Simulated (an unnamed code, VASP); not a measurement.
MnSb in VASP and in the unnamed code

Contents of INCAR:

```
PREC = Accurate
ENCUT = 520
EDIFF = 1E-6
ISMEAR = 0
SIGMA = 0.1
LREAL = F
LASPH = T
NELM = 150
ALGO = Normal
ISIF = 2
LWAVE = F
LCHARG = F
ISPIN = 2
MAGMOM = 5 0
LORBIT = 11
LMAXMIX = 4
GGA = PE
NBANDS = 20
```

File KPOINTS:

```
regular mesh
0
Gamma
  12 12 12
```

File POSCAR:

```
MnSb
1.0
    3.3636440039      0.0000000000      0.0000000000
    0.0000000000      3.3636440039      0.0000000000
    0.0000000000      0.0000000000      3.3636440039
Mn Sb
1 1
Direct
    0.0000000000      0.0000000000      0.0000000000
    0.5000000000      0.5000000000      0.5000000000
```

Input for the unnamed code:

```yaml
crystal:
  lattice:
    - [3.3636440039, 0.0, 0.0]
    - [0.0, 3.3636440039, 0.0]
    - [0.0, 0.0, 3.3636440039]
  atoms:
    - { symbol: Mn, position: [0.0, 0.0, 0.0], spin: 5.0 }
    - { symbol: Sb, position: [0.5, 0.5, 0.5] }
basis:
  ecutwfc: 420
kpoints:
  mp_grid: { grid: [12, 12, 12] }
hamiltonian:
  xc: pbe
scf:
  occupations: { method: gaussian, width: 0.1 }
  lower_state_search: "off"
output:
  forces: true
  stress: true
  eigenvalues: true
  populations: true
  write_density: true
  write_potential: true
  elf: true
  volumetric_format: npy
magnetization:
  spin_polarized: true
```

Alike in both runs: task single point; functional PBE; k mesh 12 × 12 × 12; occupations gaussian, width 0.1 eV; collinear spin.

```csv
,VASP,unnamed code
version,VASP 6.6.1,unnamed code
potentials or method,"VASP PAW PBE potentials, release 64 (Mn_pv, Sb)","scalar-relativistic, plane waves, PAW"
plane-wave cutoff (eV),520,420
valence electrons in the cell,18,30
```

The unnamed code gave:

| Quantity | Value |
| --- | --- |
| gap on the k mesh at the Fermi level (eV) | none |
| pressure (GPa) | 0.0 |
| net moment per atom (μB) | 1.57 |
| size of the moment on the site where the two differ most (μB) | 3.29 |

**Question.** Which values does VASP return?

**Answer.** gap on the k mesh at the Fermi level (eV): none; pressure (GPa): 0.0; net moment per atom (μB): 1.56; size of the moment on the site where the two differ most (μB): 3.23.

Site moments also hang on the region over which each program counts them. A gap of «none» marks a metal or a gap that the smearing closes. With one functional, cell and mesh, what is left measures potentials, basis and numerics. VASP's potentials hold 18 valence electrons a cell and the unnamed code's 30, so a difference there can come from the potentials and not from the codes.

Neither program's run includes spin-orbit coupling.

How long it took:

- unnamed code: 10 s of wall time on 1 thread of an Arm Neoverse V2, started by `dft run input.yaml --threads 1 --pin off --max-ram 2560MiB --backend cpu --events-out ev --progress --plain --runs-dir out`.

Each time is that of a single run on a shared host, so it is rough. A time includes anything else that the run computed. The unnamed code was a development build. These times show the scale of the cost.
